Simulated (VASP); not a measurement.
Al3AsN2: single point with PBE

Al3AsN2:

```xyz
6
Lattice="-1.7225 1.7225 7.0752 1.7225 -1.7225 7.0752 1.7225 1.7225 -7.0752" Properties=species:S:1:pos:R:3 pbc="T T T"
N     0.0000    0.0000    2.6064
N     0.0000    0.0000   11.5440
Al    0.0000    1.7225    3.5376
Al    1.7225    0.0000    5.4570
Al    1.7225    0.0000    1.6182
As    0.0000    0.0000    7.0752
```

```json
{
  "Program": "VASP 6.6.1",
  "Task": "single point",
  "Functional": "PBE",
  "Potentials or basis": "VASP PAW PBE potentials, release 64 (N, Al, As)",
  "Cutoff": "520 eV",
  "k mesh": "10 × 10 × 10",
  "Occupations": "fermi-dirac, width 0.02 eV",
  "Spin": "no spin polarisation"
}
```

| Property | Result |
| --- | --- |
| Pressure | 0.0 GPa |
| Largest force | 0.041 eV/Å |
| Band gap on the k mesh | zero (bands 12 and 13 overlap by 0.56 eV) |

Forces on the atoms (eV/Å):
```
N    0.000  0.000  0.002
N    0.000  0.000 -0.002
Al   0.000  0.000  0.000
Al   0.000  0.000 -0.041
Al   0.000  0.000  0.041
As   0.000  0.000  0.000
```

Stress tensor (GPa, compression positive):
```
-0.02  0.00  0.00
 0.00 -0.02  0.00
 0.00  0.00  0.16
```

Levels at points of the mesh, in eV from the Fermi level:
```csv
k point,band 9,band 10,band 11,band 12,band 13,band 14,band 15,band 16
"(0.00, 0.00, 0.00)",-4.14,-2.51,-0.69,-0.53,-0.53,1.01,3.25,3.82
"(0.50, 0.00, 0.00)",-4.34,-4.05,-2.95,0.03,1.52,2.28,3.08,4.22
"(0.50, 0.50, 0.00)",-5.01,-4.53,-3.87,-3.85,0.10,2.17,2.58,2.77
"(0.50, 0.50, 0.50)",-4.07,-4.07,-0.61,-0.61,0.09,1.74,2.86,4.26
```

Wall time 4.6 min on 1 thread of AMD EPYC 9R45 96-Core Processor (Zen 5), on a shared host, peak memory 0.51 GiB.

Caveat: semilocal functionals underestimate gaps, and a narrow one can read as zero.
